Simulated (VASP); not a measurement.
# Rb in VASP: a series of runs

Runs on Rb. Level: PBEsol. Tasks: single point.

Everything below comes from runs of VASP 6.6.1. Logs are shortened: lines on timing, memory, paths and dates and some standing lists are left out, and cuts for length are marked.

### 1 The cell of the first run

Symmetry: Cmcm, No. 63, orthorhombic system. The conventional cell has a = 4.484 Å, b = 16.225 Å, c = 4.621 Å, α = 90.00°, β = 90.00°, γ = 90.00°. Rb (site symmetry m2m) has 10 Rb at 4.48 to 5.05 Å within 5.9 Å.

### 2 Single point, PBEsol (biaxial strain in the a-b plane: -4.5 %, then relaxed in part)

Contents of INCAR:

```
SYSTEM = Rb
PREC     = Accurate       ! precision mode
ENCUT    = 520            ! plane-wave cutoff, eV
EDIFF    = 1E-7           ! SCF threshold, eV
ISMEAR   = 0              ! smearing method
SIGMA    = 0.1            ! smearing width, eV
LREAL    = .False.        ! projectors in reciprocal space
LASPH    = .True.         ! aspherical terms in the spheres
NELM     = 60             ! most SCF steps
ALGO     = Fast           ! electronic algorithm
ISIF     = 2              ! what is computed and relaxed
LWAVE    = .False.        ! write WAVECAR
LCHARG   = .False.        ! write CHGCAR
GGA      = PS             ! functional
NBANDS   = 26             ! bands
```

Contents of KPOINTS:

```
Automatic mesh
0
Gamma
  12 12 4
  0 0 0
```

Contents of POSCAR:

```
Rb
1.0
    4.6209309039      0.0000000000      0.0000000000
    0.0000000000      4.4837120826      0.0000000000
    0.0000000000      0.0000000000     16.2254116687
Rb
4
Direct
    0.2500000000      0.2500000000      0.8800113089
    0.2500000000      0.7500000000      0.3800113089
    0.7500000000      0.2500000000      0.6199886911
    0.7500000000      0.7500000000      0.1199886911
```

Potentials or basis: VASP PAW PBE potentials, release 64 (Rb_sv).

Command:

```sh
cat potpaw_PBE.64/Rb_sv/POTCAR > POTCAR
mpirun -np 1 vasp_std > vasp.out
```

OUTCAR:

```text
SYSTEM = Rb
   PREC = Accurate
   ENCUT = 520
   EDIFF = 1E-7
   ISMEAR = 0
   LREAL = .False.
   LASPH = .True.
   NELM = 60
   ISIF = 2
   GGA = PS

 ion  position               nearest neighbor table
   1  0.250  0.250  0.880-   3 4.81   3 4.81   4 5.05   4 5.05   4 5.05   4 5.05
   2  0.250  0.750  0.380-   4 4.81   4 4.81   3 5.05   3 5.05   3 5.05   3 5.05
   3  0.750  0.250  0.620-   1 4.81   1 4.81   2 5.05   2 5.05   2 5.05   2 5.05
   4  0.750  0.750  0.120-   2 4.81   2 4.81   1 5.05   1 5.05   1 5.05   1 5.05

  LATTYP: Found a simple orthorhombic cell.
 ALAT       =     4.4837120826
 B/A-ratio  =     1.0306038431
 C/A-ratio  =     3.6187452204

  Lattice vectors:

 A1 = (   0.0000000000,  -4.4837120826,   0.0000000000)
 A2 = (   4.6209309039,   0.0000000000,   0.0000000000)
 A3 = (   0.0000000000,   0.0000000000,  16.2254116687)

Analysis of symmetry for initial positions (statically):
=====================================================================
 Subroutine PRICEL returns following result:

  LATTYP: Found a base centered orthorhombic cell.
 ALAT       =     4.4837120826
 B/A-ratio  =     3.6187452204
 C/A-ratio  =     1.0306038431

  Lattice vectors:

 A1 = (   0.0000000000,  -2.2418560413,   8.1127058344)
 A2 = (   0.0000000000,  -2.2418560413,  -8.1127058343)
 A3 = (   4.6209309039,   0.0000000000,   0.0000000000)

   2 primitive cells build up your supercell.

 Routine SETGRP: Setting up the symmetry group for a
 simple orthorhombic supercell.

 Subroutine GETGRP returns: Found  8 space group operations
 (whereof  2 operations were pure point group operations)
 out of a pool of  8 trial point group operations.

The static configuration has the point symmetry S_2 .
 The point group associated with its full space group is D_2h.

Analysis of symmetry for dynamics (positions and initial velocities):
=====================================================================
 Subroutine PRICEL returns following result:

  LATTYP: Found a base centered orthorhombic cell.
 ALAT       =     4.4837120826
 B/A-ratio  =     3.6187452204
 C/A-ratio  =     1.0306038431

  Lattice vectors:

 A1 = (   0.0000000000,  -2.2418560413,   8.1127058344)
 A2 = (   0.0000000000,  -2.2418560413,  -8.1127058343)
 A3 = (   4.6209309039,   0.0000000000,   0.0000000000)

   2 primitive cells build up your supercell.

 Routine SETGRP: Setting up the symmetry group for a
 simple orthorhombic supercell.

 Subroutine GETGRP returns: Found  8 space group operations
 (whereof  2 operations were pure point group operations)
 out of a pool of  8 trial point group operations.

The dynamic configuration has the point symmetry S_2 .
 The point group associated with its full space group is D_2h.

 Subroutine INISYM returns: Found  8 space group operations
 (whereof  2 operations are pure point group operations),
 and found     2 'primitive' translations

----------------------------------------------------------------------------------------

                                     Primitive cell

  volume of cell :     168.0865

  direct lattice vectors                    reciprocal lattice vectors
     0.000000000 -2.241856041  8.112705834     0.000000000 -0.223029486  0.061631718
     0.000000000 -2.241856041 -8.112705834     0.000000000 -0.223029486 -0.061631718
     4.620930904  0.000000000  0.000000000     0.216406612  0.000000000  0.000000000

  length of vectors
     8.416763895  8.416763895  4.620930904     0.231388462  0.231388462  0.216406612

  position of ions in fractional coordinates (direct lattice)
     0.630011309  0.869988691  0.250000000
     0.369988691  0.130011309  0.750000000

  ion indices of the primitive-cell ions
   primitive index   ion index
                 1           1
                 2           3

----------------------------------------------------------------------------------------

 KPOINTS: Automatic mesh

Automatic generation of k-mesh.
 Grid dimensions read from file:
 generate k-points for:   12   12    4

 Generating k-lattice:

  Cartesian coordinates                     Fractional coordinates (reciprocal lattice)
     0.018033884  0.000000000  0.000000000     0.083333333  0.000000000  0.000000000
     0.000000000  0.018585790  0.000000000     0.000000000  0.083333333  0.000000000
     0.000000000  0.000000000  0.015407930     0.000000000  0.000000000  0.250000000

  Length of vectors
     0.018033884  0.018585790  0.015407930

  Shift w.r.t. Gamma in fractional coordinates (k-lattice)
     0.000000000  0.000000000  0.000000000

 Subroutine IBZKPT returns following result:
 ===========================================

 Found    147 irreducible k-points:

 Following reciprocal coordinates:
            Coordinates               Weight
  0.000000  0.000000  0.000000      1.000000
  0.083333  0.000000  0.000000      2.000000
  0.166667  0.000000  0.000000      2.000000
  0.250000  0.000000  0.000000      2.000000
  0.333333  0.000000  0.000000      2.000000
  0.416667  0.000000  0.000000      2.000000
[... 16 lines left out ...]
  0.083333  0.250000  0.000000      4.000000
  0.166667  0.250000  0.000000      4.000000
 [... further k-points ...]
   k-points           NKPTS =    147   k-points in BZ     NKDIM =    147   number of bands    NBANDS=     26
   number of dos      NEDOS =    301   number of ions     NIONS =      4
   total plane-waves  NPLWV = 163296
   dimension x,y,z NGX =    36 NGY =   36 NGZ =  126
   dimension x,y,z NGXF=    72 NGYF=   72 NGZF=  252
   ions per type =               4
   NGX,Y,Z   is equivalent  to a cutoff of  12.95, 13.35, 12.91 a.u.
   NGXF,Y,Z  is equivalent  to a cutoff of  25.90, 26.70, 25.82 a.u.
 SYSTEM =  Rb
   PREC   = accura    normal or accurate (medium, high low for compatibility)
   ISTART =      0    job   : 0-new  1-cont  2-samecut
   ICHARG =      2    charge: 1-file 2-atom 10-const
   ISPIN  =      1    spin polarized calculation?
   LNONCOLLINEAR =      F non collinear calculations
   LSORBIT =      F    spin-orbit coupling
   LASPH  =      T    aspherical Exc in radial PAW
   ENCUT  =  520.0 eV  38.22 Ry    6.18 a.u.   8.59  8.34 30.17*2*pi/ulx,y,z
   NELM   =     60;   NELMIN=  2; NELMDL= -5     # of ELM steps
   EDIFF  = 0.1E-06   stopping-criterion for ELM
   LREAL  =      F    real-space projection
   EDIFFG = 0.1E-05   stopping-criterion for IOM
   NSW    =      0    number of steps for IOM
   IBRION =     -1    ionic relax: 0-MD 1-quasi-New 2-CG
   NFREE  =      0    steps in history (QN), initial steepest desc. (CG)
   ISIF   =      2    stress and relaxation
   ISYM   =      2    0-nonsym 1-usesym 2-fastsym
   POTIM  = 0.5000    time-step for ionic-motion
   TEBEG  =    0.0;   TEEND  =   0.0 temperature during run
   PSTRESS=    0.0 pullay stress
   NELECT =      36.0000    total number of electrons
   NUPDOWN=      -1.0000    fix difference up-down
   EMIN   =  10.00;   EMAX   =-10.00  energy-range for DOS
   EFERMI =   0.00;   METHOD = LEGACY
   ISMEAR =     0;   SIGMA  =   0.10  broadening in eV -4-tet -1-fermi 0-gaus
   EFERMI_NEDOS =   21; number of points for ismear=-14 and -15
   IALGO  =     68    algorithm
   IMIX   =      4    mixing-type and parameters
     AMIX     =   0.40;   BMIX     =  1.00
     AMIX_MAG =   1.60;   BMIX_MAG =  1.00
  volume/ion in A,a.u.               =      84.04       567.15
  Fermi-wavevector in a.u.,A,eV,Ry     =   0.777418  1.469107  8.223076  0.604379
  Thomas-Fermi vector in A             =   1.880101
   LORBIT       =      0    0 simple, 1 ext, 2 COOP (PROOUT), +10 PAW based schemes
   GGA     = PS    functional components
   LHFCALC =     F    Hartree Fock is set to
   AEXX    =    0.0000 exact exchange contribution
   IVDW    =     0    specifies the selected vdW correction
   LEPSILON=     F    determine dielectric tensor
   LRPA    =     F    only Hartree local field effects (RPA)
 non-spin polarized calculation
 RMM-DIIS sequential band-by-band and
 Gauss-broadening in eV      SIGMA  =   0.10
  energy-cutoff  :      520.00
  volume of cell :      336.17
 maximum number of plane-waves:      9096
 NGX is ok and might be reduce to    36

 number of electron      36.0000000 magnetization

 Free energy of the ion-electron system (eV)
  ---------------------------------------------------
  ext. energy  EPLUGINS =         0.00000000
  ---------------------------------------------------
  free energy    TOTEN  =        -3.96608745 eV

  energy without entropy =       -3.94738599  energy(sigma->0) =       -3.95673672

 E-fermi :   0.1355     XC(G=0):  -5.7186

 val. band max:        0.1334982133   @ k =   0.2500   0.4167   0.5000
 cond. band min:       0.1370233261   @ k =   0.0833   0.5000   0.2500
 fundamental gap:      0.0035251127
 Fermi energy:         0.1355046239

 k-point     1 :       0.0000    0.0000    0.0000
  band No.  band energies     occupation
      1     -28.7334      2.00000
      2     -28.7309      2.00000
      3     -28.7309      2.00000
      4     -28.7283      2.00000
      5     -12.8880      2.00000
      6     -12.8330      2.00000
[... 18 lines left out ...]
     25       2.5530      0.00000
     26       2.9923      0.00000

 k-point     2 :       0.0833    0.0000    0.0000
  band No.  band energies     occupation
      1     -28.7331      2.00000
      2     -28.7306      2.00000
      3     -28.7306      2.00000
      4     -28.7281      2.00000
      5     -12.8851      2.00000
      6     -12.8340      2.00000
[... 18 lines left out ...]
     25       2.5102      0.00000
     26       2.9833      0.00000

 k-point     3 :       0.1667    0.0000    0.0000
  band No.  band energies     occupation
      1     -28.7320      2.00000
      2     -28.7298      2.00000
      3     -28.7298      2.00000
      4     -28.7276      2.00000
      5     -12.8769      2.00000
      6     -12.8401      2.00000
[... 18 lines left out ...]
     25       2.3900      0.00000
     26       3.0553      0.00000

 k-point     4 :       0.2500    0.0000    0.0000
  band No.  band energies     occupation
      1     -28.7305      2.00000
      2     -28.7287      2.00000
      3     -28.7287      2.00000
      4     -28.7269      2.00000
      5     -12.8642      2.00000
      6     -12.8582      2.00000
[... 18 lines left out ...]
     25       2.4187      0.00000
     26       2.7761      0.00000

 k-point     5 :       0.3333    0.0000    0.0000
  band No.  band energies     occupation
      1     -28.7288      2.00000
      2     -28.7276      2.00000
      3     -28.7276      2.00000
      4     -28.7263      2.00000
      5     -12.8833      2.00000
      6     -12.8824      2.00000
[... 18 lines left out ...]
     25       2.2947      0.00000
     26       2.5643      0.00000

 k-point     6 :       0.4167    0.0000    0.0000
  band No.  band energies     occupation
      1     -28.7274      2.00000
      2     -28.7268      2.00000
      3     -28.7267      2.00000
      4     -28.7261      2.00000
      5     -12.9031      2.00000
      6     -12.9028      2.00000
[... 427 lines left out ...]
 k-point    21 :       0.5000    0.1667    0.0000
  band No.  band energies     occupation
      1     -28.7248      2.00000
      2     -28.7248      2.00000
      3     -28.7248      2.00000
      4     -28.7248      2.00000
      5     -12.9037      2.00000
      6     -12.9037      2.00000
[... 18 lines left out ...]
     25       2.4060      0.00000
     26       2.4061      0.00000

 k-point    22 :       0.0000    0.2500    0.0000
  band No.  band energies     occupation
      1     -28.7298      2.00000
      2     -28.7280      2.00000
      3     -28.7272      2.00000
      4     -28.7254      2.00000
      5     -12.8748      2.00000
      6     -12.8567      2.00000
[... 18 lines left out ...]
     25       2.5246      0.00000
     26       2.7352      0.00000

 k-point    23 :       0.0833    0.2500    0.0000
  band No.  band energies     occupation
      1     -28.7294      2.00000
      2     -28.7277      2.00000
      3     -28.7270      2.00000
      4     -28.7252      2.00000
      5     -12.8722      2.00000
      6     -12.8553      2.00000
[... 18 lines left out ...]
     25       2.5628      0.00000
     26       2.7224      0.00000

 k-point    24 :       0.1667    0.2500    0.0000
  band No.  band energies     occupation
      1     -28.7284      2.00000
      2     -28.7268      2.00000
      3     -28.7262      2.00000
      4     -28.7246      2.00000
      5     -12.8647      2.00000
      6     -12.8514      2.00000
[... 18 lines left out ...]
     25       2.5671      0.00000
     26       2.6260      0.00000

 [... further k-points ...]

------------------------ aborting loop because EDIFF is reached ----------------------------------------

  FORCE on cell =-STRESS in cart. coord.  units (eV):
  Direction    XX          YY          ZZ          XY          YZ          ZX
  --------------------------------------------------------------------------------------
  -------------------------------------------------------------------------------------
  Total        0.4597753      0.5483840      0.0035861     -0.0000000      0.0000000      0.0000000
  in kB        2.1912567      2.6135596      0.0170911     -0.0000000      0.0000000      0.0000000
  external PRESSURE =       1.6073024 kB  Pullay stress =       0.0000000 kB

 VOLUME and BASIS-vectors are now :
 -----------------------------------------------------------------------------
  energy-cutoff  :      520.00
  volume of cell :      336.17
      direct lattice vectors                 reciprocal lattice vectors
     4.620930904  0.000000000  0.000000000     0.216406612  0.000000000  0.000000000
     0.000000000  4.483712083  0.000000000     0.000000000  0.223029486  0.000000000
     0.000000000  0.000000000 16.225411669     0.000000000  0.000000000  0.061631718

 POSITION                                       TOTAL-FORCE (eV/Angst)
 -----------------------------------------------------------------------------------
      1.15523      1.12093     14.27855        -0.000000     -0.000000      0.000547
      1.15523      3.36278      6.16584        -0.000000      0.000000      0.000547
      3.46570      1.12093     10.05957         0.000000     -0.000000     -0.000547
      3.46570      3.36278      1.94687         0.000000     -0.000000     -0.000547
 -----------------------------------------------------------------------------------
    total drift:                                0.000000      0.000000      0.000000

  FREE ENERGIE OF THE ION-ELECTRON SYSTEM (eV)
  ---------------------------------------------------
  free  energy   TOTEN  =        -3.9660874473 eV

  energy  without entropy=       -3.9473859949  energy(sigma->0) =       -3.95673672
```

Run time: 61 min. Hardware: 1 thread of Intel Xeon 8259CL, shared host; peak memory 1.1 GiB.

Results:

```
Free energy            : -3.9661 eV
Pressure               : 0.2 GPa
Band gap on the k mesh : zero (bands 18 and 19 overlap by 2.24 eV)
```

Stress tensor (GPa, compression positive):
```
0.22 0.00 0.00
0.00 0.26 0.00
0.00 0.00 0.00
```

Levels at points of the mesh, in eV from the Fermi level:
```
           k point  band 15  band 16  band 17  band 18  band 19  band 20  band 21  band 22
(0.00, 0.00, 0.00)   -12.89   -12.89    -2.09    -1.44    -1.32     0.08     0.66     2.02
(0.50, 0.00, 0.00)   -12.89   -12.89    -0.09    -0.09     0.12     0.12     0.71     0.71
(0.00, 0.50, 0.00)   -12.89   -12.89    -0.07    -0.07     0.45     0.45     0.53     0.53
(0.50, 0.50, 0.00)   -12.93   -12.93     0.92     0.92     0.92     0.92     1.84     1.84
(0.00, 0.00, 0.50)   -12.89   -12.89    -1.90    -1.90    -0.61    -0.61     1.35     1.35
(0.50, 0.00, 0.50)   -12.89   -12.89    -0.01    -0.01    -0.01    -0.01     1.01     1.01
(0.00, 0.50, 0.50)   -12.89   -12.89    -0.06    -0.06     0.32     0.32     0.72     0.72
(0.50, 0.50, 0.50)   -12.93   -12.93     0.92     0.92     0.92     0.92     1.82     1.82
```

Caveat: the cell differs from its parent crystal (biaxial strain in the a-b plane: -4.5 %, then relaxed in part); the PAW data sets were made with another functional, which shifts forces and pressure a little.

### 3 Single point, PBEsol (biaxial strain in the a-b plane: +3.0 %, then relaxed in part)

Contents of INCAR:

```
PREC = Accurate
ENCUT = 520
EDIFF = 1E-6
ISMEAR = 0
SIGMA = 0.1
LREAL = False
LASPH = True
NELM = 100
ALGO = Fast
ISIF = 2
LWAVE = False
LCHARG = False
GGA = PS
NBANDS = 26
```

Contents of KPOINTS:

```
Automatic mesh
0
Gamma
  12 12 4
```

Contents of POSCAR:

```
Rb
1.0
    4.9838312367      0.0000000000      0.0000000000
    0.0000000000      4.8358360681      0.0000000000
    0.0000000000      0.0000000000     15.3943013380
Rb
4
Direct
    0.2500871747      0.2500000000      0.8825999499
    0.2499128253      0.7500000000      0.3825999499
    0.7500871747      0.2500000000      0.6174000501
    0.7499128253      0.7500000000      0.1174000501
```

Potentials or basis: VASP PAW PBE potentials, release 64 (Rb_sv).

Command:

```sh
cat potpaw_PBE.64/Rb_sv/POTCAR > POTCAR
mpirun -np 1 vasp_std > vasp.out
```

It took 15 min on 1 thread of Intel Xeon 6975P-C (Granite Rapids), shared host; peak memory 1.1 GiB.

Results (log left out):

```
Free energy            : -3.9759 eV
Pressure               : -0.1 GPa
Band gap on the k mesh : zero (bands 18 and 19 overlap by 2.01 eV)
```

Stress tensor (GPa, compression positive):
```
-0.11  0.00  0.00
 0.00 -0.17  0.00
 0.00  0.00  0.00
```

Levels at points of the mesh, in eV from the Fermi level:
| k point | band 14 | band 15 | band 16 | band 17 | band 18 | band 19 | band 20 | band 21 | band 22 | band 23 |
| --- | --- | --- | --- | --- | --- | --- | --- | --- | --- | --- |
| (0.00, 0.00, 0.00) | -12.94 | -12.94 | -12.94 | -1.95 | -1.26 | -1.10 | 0.42 | 0.99 | 2.08 | 2.14 |
| (0.50, 0.00, 0.00) | -12.95 | -12.95 | -12.95 | -0.23 | -0.23 | 0.11 | 0.11 | 0.62 | 0.62 | 1.55 |
| (0.00, 0.50, 0.00) | -12.95 | -12.95 | -12.95 | -0.21 | -0.21 | 0.37 | 0.37 | 0.52 | 0.52 | 1.77 |
| (0.50, 0.50, 0.00) | -12.97 | -12.97 | -12.97 | 0.91 | 0.91 | 0.91 | 0.91 | 1.59 | 1.59 | 1.59 |
| (0.00, 0.00, 0.50) | -12.95 | -12.94 | -12.94 | -1.76 | -1.76 | -0.33 | -0.33 | 1.70 | 1.70 | 2.13 |
| (0.50, 0.00, 0.50) | -12.95 | -12.95 | -12.95 | -0.11 | -0.11 | -0.11 | -0.11 | 1.05 | 1.05 | 1.05 |
| (0.00, 0.50, 0.50) | -12.95 | -12.95 | -12.95 | -0.19 | -0.19 | 0.19 | 0.19 | 0.81 | 0.81 | 1.41 |
| (0.50, 0.50, 0.50) | -12.97 | -12.97 | -12.97 | 0.91 | 0.91 | 0.91 | 0.91 | 1.59 | 1.59 | 1.59 |

Caveat: the cell differs from its parent crystal (biaxial strain in the a-b plane: +3.0 %, then relaxed in part); the PAW data sets were made with another functional, which shifts forces and pressure a little.
